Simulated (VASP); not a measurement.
# TaN (Cm) in VASP: further runs

The runs below take TaN through single point, with r2SCAN.

Program: VASP 6.6.1. These are calculated values, not measurements. Logs are shortened: lines on timing, memory, paths and dates and some standing lists are left out, and cuts for length are marked.

## (1) The cell of the first run

It takes space group Cm (No. 8, monoclinic). The conventional cell has a = 5.089 Å, b = 2.938 Å, c = 2.883 Å, α = 90.00°, β = 90.00°, γ = 90.00°. Ta (site symmetry m) has 6 N at 2.16 to 2.33 Å and 8 Ta at 2.88 to 2.94 Å within 3.0 Å. Within 3.0 Å of N (site symmetry m) lie 6 Ta at 2.16 to 2.33 Å and 8 N at 2.88 to 2.94 Å.

## (2) Single point, r2SCAN

The input, POSCAR:

```
TaN
1.0
    2.9379988584      0.0000000000      0.0000000000
   -1.4689994292      2.5443816477      0.0000000000
    0.0000000000      0.0000000000      2.8830000000
Ta N
1 1
Direct
    0.3483076872      0.6966153744      0.5224615308
    0.0000000000      0.0000000000      0.0000000000
```

The input, INCAR.step1:

```
PREC     = Accurate       # precision mode
ENCUT    = 520            # plane-wave cutoff, eV
ISMEAR   = 0              # smearing method
SIGMA    = 0.15           # smearing width, eV
LREAL    = F              # projectors in reciprocal space
LASPH    = T              # aspherical terms in the spheres
NELM     = 80             # most SCF steps
NBANDS   = 15             # bands
GGA      = PE             # functional
ALGO     = Normal         # electronic algorithm
EDIFF    = 1E-4           # SCF threshold, eV
LWAVE    = T              # write WAVECAR
LCHARG   = F              # write CHGCAR
```

The input, INCAR.step2:

```
PREC     = Accurate       # precision mode
ENCUT    = 520            # plane-wave cutoff, eV
EDIFF    = 1E-6           # SCF threshold, eV
ISMEAR   = 0              # smearing method
SIGMA    = 0.15           # smearing width, eV
LREAL    = F              # projectors in reciprocal space
LASPH    = T              # aspherical terms in the spheres
NELM     = 80             # most SCF steps
ALGO     = Normal         # electronic algorithm
ISIF     = 2              # what is computed and relaxed
LWAVE    = F              # write WAVECAR
LCHARG   = F              # write CHGCAR
METAGGA  = R2SCAN         # meta-GGA
LMIXTAU  = T            
NBANDS   = 15             # bands
ISTART   = 1
```

The input, KPOINTS:

```
Automatic mesh
0
Gamma
  18 18 16
```

Potentials or basis: VASP PAW PBE potentials, release 64 (Ta_pv, N).

Run with:

```console
$ cat potpaw_PBE.64/Ta_pv/POTCAR potpaw_PBE.64/N/POTCAR > POTCAR
$ cp INCAR.step1 INCAR
$ mpirun -np 1 vasp_std > vasp.out
$ cp INCAR.step2 INCAR
$ mpirun -np 1 vasp_std > vasp.out
```

OUTCAR:

```text
PREC = Accurate
   ENCUT = 520
   EDIFF = 1E-6
   ISMEAR = 0
   LREAL = F
   LASPH = T
   NELM = 80
   ISIF = 2
   METAGGA = R2SCAN
   ISTART = 1

 ion  position               nearest neighbor table
   1  0.348  0.697  0.522-   2 2.16   2 2.16   2 2.24   2 2.24   2 2.24   2 2.33
   2  0.000  0.000  0.000-   1 2.16   1 2.16   1 2.24   1 2.24   1 2.24   1 2.33

  LATTYP: Found a hexagonal cell.
 ALAT       =     2.9379988584
 C/A-ratio  =     0.9812801635

  Lattice vectors:

 A1 = (   2.9379988584,   0.0000000000,   0.0000000000)
 A2 = (  -1.4689994292,   2.5443816477,   0.0000000000)
 A3 = (   0.0000000000,   0.0000000000,   2.8830000000)

Analysis of symmetry for initial positions (statically):
=====================================================================
 Subroutine PRICEL returns:
 Original cell was already a primitive cell.

 Routine SETGRP: Setting up the symmetry group for a
 hexagonal supercell.

 Subroutine GETGRP returns: Found  2 space group operations
 (whereof  2 operations were pure point group operations)
 out of a pool of 24 trial point group operations.

The static configuration has the point symmetry C_1h.

Analysis of symmetry for dynamics (positions and initial velocities):
=====================================================================
 Subroutine PRICEL returns:
 Original cell was already a primitive cell.

 Routine SETGRP: Setting up the symmetry group for a
 hexagonal supercell.

 Subroutine GETGRP returns: Found  2 space group operations
 (whereof  2 operations were pure point group operations)
 out of a pool of 24 trial point group operations.

The dynamic configuration has the point symmetry C_1h.

 Subroutine INISYM returns: Found  2 space group operations
 (whereof  2 operations are pure point group operations),
 and found     1 'primitive' translations

----------------------------------------------------------------------------------------

                                     Primitive cell

  volume of cell :      21.5516

  direct lattice vectors                    reciprocal lattice vectors
     2.937998858  0.000000000  0.000000000     0.340367729  0.196511400  0.000000000
    -1.468999429  2.544381648  0.000000000     0.000000000  0.393022800  0.000000000
     0.000000000  0.000000000  2.883000000     0.000000000  0.000000000  0.346860909

  length of vectors
     2.937998858  2.937998858  2.883000000     0.393022800  0.393022800  0.346860909

  position of ions in fractional coordinates (direct lattice)
     0.348307687  0.696615374  0.522461531
     0.000000000  0.000000000  0.000000000
[... 89 lines left out ...]
   NUPDOWN=      -1.0000    fix difference up-down
   EMIN   =  10.00;   EMAX   =-10.00  energy-range for DOS
   EFERMI =   0.00;   METHOD = LEGACY
   ISMEAR =     0;   SIGMA  =   0.15  broadening in eV -4-tet -1-fermi 0-gaus
   EFERMI_NEDOS =   21; number of points for ismear=-14 and -15
   IALGO  =     38    algorithm
   IMIX   =      4    mixing-type and parameters
     AMIX     =   0.40;   BMIX     =  1.00
     AMIX_MAG =   1.60;   BMIX_MAG =  1.00
  volume/ion in A,a.u.               =      10.78        72.72
  Fermi-wavevector in a.u.,A,eV,Ry     =   1.482366  2.801265 29.897546  2.197408
  Thomas-Fermi vector in A             =   2.596161
   LORBIT       =      0    0 simple, 1 ext, 2 COOP (PROOUT), +10 PAW based schemes
   METAGGA = R2SCAN    functional components
   LHFCALC =     F    Hartree Fock is set to
   AEXX    =    0.0000 exact exchange contribution
   IVDW    =     0    specifies the selected vdW correction
   LEPSILON=     F    determine dielectric tensor
   LRPA    =     F    only Hartree local field effects (RPA)
 non-spin polarized calculation
 Gauss-broadening in eV      SIGMA  =   0.15
  energy-cutoff  :      520.00
  volume of cell :       21.55
 maximum number of plane-waves:       605
 NGX is ok and might be reduce to    24

 number of electron      15.9999999 magnetization

 Free energy of the ion-electron system (eV)
  ---------------------------------------------------
  ext. energy  EPLUGINS =         0.00000000
  ---------------------------------------------------
  free energy    TOTEN  =       -60.32699477 eV

  energy without entropy =      -60.32643334  energy(sigma->0) =      -60.32671405

 E-fermi :   8.2128     XC(G=0): -14.3431

 val. band max:        8.1915578328   @ k =   0.0000   0.0000   0.4375
 cond. band min:       8.2181880209   @ k =   0.0000   0.0556   0.3125
 fundamental gap:      0.0266301882
 Fermi energy:         8.2127889228

 k-point     1 :       0.0000    0.0000    0.0000
  band No.  band energies     occupation
      1     -27.9161      2.00000
      2     -27.6577      2.00000
      3     -27.6530      2.00000
      4     -10.5910      2.00000
      5       3.2086      2.00000
      6       3.4494      2.00000
      7       3.7207      2.00000
      8       5.2752      2.00000
      9      10.5616      0.00000
     10      11.5304      0.00000
     11      12.3218      0.00000
     12      12.4634      0.00000
     13      12.7291      0.00000
     14      18.8522      0.00000
[... 401 lines left out ...]
      2     -27.8751      2.00000
      3     -27.7086      2.00000
      4     -10.1428      2.00000
      5       2.2617      2.00000
      6       3.5658      2.00000
      7       4.0684      2.00000
      8       4.8399      2.00000
      9      10.7447      0.00000
     10      11.8078      0.00000
     11      12.2480      0.00000
     12      12.8228      0.00000
     13      13.1742      0.00000
     14      18.8524      0.00000
     15      22.3777      0.00000

 [... further k-points ...]

------------------------ aborting loop because EDIFF is reached ----------------------------------------

  FORCE on cell =-STRESS in cart. coord.  units (eV):
  Direction    XX          YY          ZZ          XY          YZ          ZX
  --------------------------------------------------------------------------------------
  -------------------------------------------------------------------------------------
  Total        0.4137995      0.2313476      0.5955122      0.0000000      0.2215424      0.0000000
  in kB       30.7625310     17.1987537     44.2713457      0.0000000     16.4698200      0.0000000
  external PRESSURE =      30.7442101 kB  Pullay stress =       0.0000000 kB

 VOLUME and BASIS-vectors are now :
 -----------------------------------------------------------------------------
  energy-cutoff  :      520.00
  volume of cell :       21.55
      direct lattice vectors                 reciprocal lattice vectors
     2.937998858  0.000000000  0.000000000     0.340367729  0.196511400  0.000000000
    -1.468999429  2.544381648  0.000000000     0.000000000  0.393022800  0.000000000
     0.000000000  0.000000000  2.883000000     0.000000000  0.000000000  0.346860909

 POSITION                                       TOTAL-FORCE (eV/Angst)
 -----------------------------------------------------------------------------------
      0.00000      1.77246      1.50626        -0.000000     -0.999622     -0.952249
      0.00000      0.00000      0.00000         0.000000      0.999622      0.952249
 -----------------------------------------------------------------------------------
    total drift:                                0.000001     -0.000260      0.000094

  FREE ENERGIE OF THE ION-ELECTRON SYSTEM (eV)
  ---------------------------------------------------
  free  energy   TOTEN  =       -60.3269947700 eV

  energy  without entropy=      -60.3264333390  energy(sigma->0) =      -60.32671405
```

Wall time 19 min (1 thread of Intel Xeon Platinum 8259CL at 2.50GHz (Skylake/Cascade Lake), shared host); peak memory 0.54 GiB.

Results:

| Quantity | Value |
| --- | --- |
| Free energy | -60.3270 eV |
| Pressure | 3.1 GPa |
| Largest force | 1.381 eV/Å |
| Band gap on the k mesh | zero (bands 8 and 9 overlap by 0.31 eV) |

Forces in eV/Å, atoms in the order of the input:
```
Ta   0.000 -1.000 -0.952
N    0.000  1.000  0.952
```

Caveat: the cell differs from its parent crystal (all Ta atoms moved -0.100 Å, as atom 1 towards its neighbour atom 2 (N) at 2.226 Å); the cell stands under pressure; the PAW data sets were made with another functional, which shifts forces and pressure a little; spin-orbit coupling is left out, which moves the levels of the heavy elements.

## (3) Single point, r2SCAN

Changes to POSCAR since step 2:

```diff
@@ -8,3 +8,3 @@
 Direct
-    0.3483076872      0.6966153744      0.5224615308
+    0.3221025679      0.6442051359      0.4831538519
     0.0000000000      0.0000000000      0.0000000000
```

The input, INCAR.step1:

```
ALGO = Normal
EDIFF = 1E-4
ENCUT = 520
GGA = PE
ISMEAR = 0
LASPH = True
LCHARG = False
LREAL = False
LWAVE = True
NBANDS = 15
NELM = 60
PREC = Accurate
SIGMA = 0.15
```

The input, INCAR.step2:

```
ALGO = Normal
EDIFF = 1E-6
ENCUT = 520
ISIF = 2
ISMEAR = 0
ISTART = 1
LASPH = True
LCHARG = False
LMIXTAU = True
LREAL = False
LWAVE = False
METAGGA = R2SCAN
NBANDS = 15
NELM = 60
PREC = Accurate
SIGMA = 0.15
```

The input, KPOINTS:

```
k-points
0
Gamma
  18 18 16
```

Potentials or basis: VASP PAW PBE potentials, release 64 (Ta_pv, N).

Run with:

```console
$ cat potpaw_PBE.64/Ta_pv/POTCAR potpaw_PBE.64/N/POTCAR > POTCAR
$ cp INCAR.step1 INCAR
$ mpirun -np 1 vasp_std > vasp.out
$ cp INCAR.step2 INCAR
$ mpirun -np 1 vasp_std > vasp.out
```

Wall time 15 min (1 thread of Intel Xeon Platinum 8259CL at 2.50GHz (Skylake/Cascade Lake), shared host); peak memory 0.54 GiB.

The run converged. Its results:

| Quantity | Value |
| --- | --- |
| Free energy | -60.3563 eV |
| Pressure | 2.4 GPa |
| Largest force | 1.065 eV/Å |
| Band gap on the k mesh | zero (bands 8 and 9 overlap by 0.27 eV) |

Forces in eV/Å, atoms in the order of the input:
```
Ta   0.000  0.796  0.707
N    0.000 -0.796 -0.707
```

Stress tensor (GPa, compression positive):
```
0.94 0.00 0.00
0.00 2.73 1.09
0.00 1.09 3.44
```

Levels at points of the mesh, in eV from the Fermi level:
| k point | band 4 | band 5 | band 6 | band 7 | band 8 | band 9 | band 10 | band 11 | band 12 | band 13 |
| --- | --- | --- | --- | --- | --- | --- | --- | --- | --- | --- |
| (0.00, 0.00, 0.00) | -18.79 | -4.88 | -4.85 | -4.40 | -3.01 | 2.38 | 3.57 | 3.97 | 4.26 | 4.40 |
| (0.50, 0.00, 0.00) | -16.57 | -8.52 | -5.36 | -3.92 | -3.07 | 3.21 | 4.18 | 5.31 | 5.50 | 8.02 |
| (0.00, 0.50, 0.00) | -16.41 | -8.75 | -5.62 | -3.61 | -3.36 | 3.31 | 4.14 | 5.41 | 5.89 | 8.02 |
| (0.00, 0.00, 0.50) | -16.16 | -9.70 | -4.29 | -3.66 | -0.08 | -0.06 | 2.46 | 3.16 | 4.16 | 8.91 |
| (0.50, 0.00, 0.50) | -16.77 | -7.70 | -6.52 | -5.98 | -0.39 | 4.41 | 5.48 | 6.12 | 7.62 | 10.50 |
| (0.00, 0.50, 0.50) | -16.96 | -7.48 | -6.26 | -5.79 | -0.72 | 4.52 | 5.51 | 6.15 | 7.26 | 10.61 |

Caveat: the cell differs from its parent crystal (all Ta atoms moved +0.075 Å, as atom 1 towards its neighbour atom 2 (N) at 2.226 Å); the PAW data sets were made with another functional, which shifts forces and pressure a little; spin-orbit coupling is left out, which moves the levels of the heavy elements.

## (4) Single point, r2SCAN

Changes to POSCAR since step 3:

```diff
@@ -8,3 +8,3 @@
 Direct
-    0.3221025679      0.6442051359      0.4831538519
+    0.3408205103      0.6816410205      0.5112307654
     0.0000000000      0.0000000000      0.0000000000
```

The input, INCAR.step1:

```
SYSTEM = TaN
PREC = Accurate
ENCUT = 520
ISMEAR = 0
SIGMA = 0.15
LREAL = .FALSE.
LASPH = .TRUE.
NELM = 80
NBANDS = 15
GGA = PE
ALGO = Normal
EDIFF = 1E-4
LWAVE = .TRUE.
LCHARG = .FALSE.
```

The input, INCAR.step2:

```
SYSTEM = TaN
PREC = Accurate
ENCUT = 520
EDIFF = 1E-6
ISMEAR = 0
SIGMA = 0.15
LREAL = .FALSE.
LASPH = .TRUE.
NELM = 80
ALGO = Normal
ISIF = 2
LWAVE = .FALSE.
LCHARG = .FALSE.
METAGGA = R2SCAN
LMIXTAU = .TRUE.
NBANDS = 15
ISTART = 1
```

The input, KPOINTS:

```
regular mesh
0
G
  18 18 16
  0 0 0
```

Run with:

```console
$ cat potpaw_PBE.64/Ta_pv/POTCAR potpaw_PBE.64/N/POTCAR > POTCAR
$ cp INCAR.step1 INCAR
$ mpirun -np 1 vasp_std > vasp.out
$ cp INCAR.step2 INCAR
$ mpirun -np 1 vasp_std > vasp.out
```

Run time: 15 min. Hardware: 1 thread of Intel Xeon Platinum 8259CL at 2.50GHz (Skylake/Cascade Lake), shared host; peak memory 0.53 GiB.

It converged, with:

- Free energy: -60.3786 eV
- Pressure: 1.8 GPa
- Largest force: 0.689 eV/Å
- Band gap on the k mesh: zero (bands 8 and 9 overlap by 0.39 eV)

Forces in eV/Å, atoms in the order of the input:
```
Ta   0.000 -0.506 -0.467
N    0.000  0.506  0.467
```

Stress tensor (GPa, compression positive):
```
1.73 0.00 0.00
0.00 1.05 0.43
0.00 0.43 2.65
```

Levels at points of the mesh, in eV from the Fermi level:
| k point | band 5 | band 6 | band 7 | band 8 | band 9 | band 10 | band 11 | band 12 |
| --- | --- | --- | --- | --- | --- | --- | --- | --- |
| (0.00, 0.00, 0.00) | -4.88 | -4.78 | -4.40 | -3.08 | 2.46 | 3.57 | 3.96 | 4.23 |
| (0.50, 0.00, 0.00) | -8.65 | -5.51 | -3.78 | -3.19 | 3.25 | 4.15 | 5.45 | 5.69 |
| (0.00, 0.50, 0.00) | -8.50 | -5.32 | -3.57 | -3.44 | 3.21 | 4.18 | 5.24 | 5.50 |
| (0.00, 0.00, 0.50) | -9.70 | -4.18 | -3.75 | -0.09 | -0.05 | 2.42 | 3.31 | 3.99 |
| (0.50, 0.00, 0.50) | -7.57 | -6.38 | -5.87 | -0.58 | 4.47 | 5.50 | 6.13 | 7.41 |
| (0.00, 0.50, 0.50) | -7.73 | -6.55 | -6.03 | -0.34 | 4.46 | 5.48 | 6.11 | 7.66 |

Caveat: the cell differs from its parent crystal (all Ta atoms moved -0.050 Å, as atom 1 towards its neighbour atom 2 (N) at 2.226 Å); the PAW data sets were made with another functional, which shifts forces and pressure a little; spin-orbit coupling is left out, which moves the levels of the heavy elements.

(Continued in part 2 of 2.)

The gap in the log of VASP goes by the Fermi energy; the results here count the filled bands.